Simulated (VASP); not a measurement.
Al2Ru: single point with PBEsol

The system is Al2Ru.

```
CELL_PARAMETERS angstrom
-1.56068 1.56068 4.21155
1.56068 -1.56068 4.21155
1.56068 1.56068 -4.21155
ATOMIC_POSITIONS crystal
Al 0.65686 0.65585 0.99736
Al 0.33871 0.33770 0.99736
Ru 0.00444 0.00644 0.00528
```

This cell differs from its parent crystal: all Al atoms moved 0.04 Å in one direction.

```json
{
  "Program": "VASP 6.6.1",
  "Task": "single point",
  "Functional": "PBEsol",
  "Potentials or basis": "VASP PAW PBE potentials, release 64 (Al, Ru_pv)",
  "Cutoff": "500 eV",
  "k mesh": "16 × 16 × 16",
  "Occupations": "gaussian, width 0.15 eV",
  "Spin": "no spin polarisation"
}
```

```yaml
Pressure: 0.2 GPa
Largest_force: 0.337 eV/Å
Band_gap_on_the_k_mesh: zero (bands 10 and 11 overlap by 0.14 eV)
```

Forces on the atoms (eV/Å):
```
Al   0.084  0.038  0.147
Al   0.069  0.031  0.145
Ru  -0.153 -0.069 -0.292
```

Stress tensor (GPa, compression positive):
```
0.21 0.02 0.06
0.02 0.22 0.03
0.06 0.03 0.16
```

Levels at points of the mesh, in eV from the Fermi level:
| k point | band 6 | band 7 | band 8 | band 9 | band 10 | band 11 | band 12 | band 13 | band 14 | band 15 |
| --- | --- | --- | --- | --- | --- | --- | --- | --- | --- | --- |
| (0.00, 0.00, 0.00) | -3.83 | -1.99 | -1.99 | -1.93 | -0.96 | 2.44 | 4.67 | 6.11 | 6.11 | 6.27 |
| (0.50, 0.00, 0.00) | -4.61 | -2.93 | -2.73 | -2.55 | -1.42 | 0.59 | 3.09 | 5.15 | 7.00 | 8.47 |
| (0.00, 0.50, 0.00) | -4.61 | -2.93 | -2.72 | -2.55 | -1.42 | 0.59 | 3.09 | 5.15 | 7.00 | 8.49 |
| (0.00, 0.50, 0.50) | -4.61 | -2.92 | -2.73 | -2.55 | -1.42 | 0.59 | 3.09 | 5.15 | 7.00 | 8.47 |
| (0.50, 0.00, 0.50) | -4.61 | -2.92 | -2.73 | -2.55 | -1.42 | 0.59 | 3.09 | 5.15 | 7.00 | 8.49 |
| (0.50, 0.50, 0.00) | -3.51 | -3.37 | -3.08 | -1.26 | -0.34 | 0.28 | 1.85 | 2.05 | 4.80 | 5.35 |
| (0.00, 0.00, 0.50) | -3.51 | -3.37 | -3.08 | -1.26 | -0.34 | 0.28 | 1.85 | 2.05 | 4.80 | 5.35 |
| (0.50, 0.50, 0.50) | -3.99 | -2.61 | -1.55 | -1.54 | -0.93 | 3.16 | 3.16 | 6.32 | 6.54 | 8.54 |

Run time: 49 min on 1 thread of Intel Xeon 8259CL (shared host), peak memory 1.3 GiB.

Caveat: the cell differs from its parent crystal (all Al atoms moved 0.04 Å in one direction); the PAW data sets were made with another functional, which shifts forces and pressure a little.
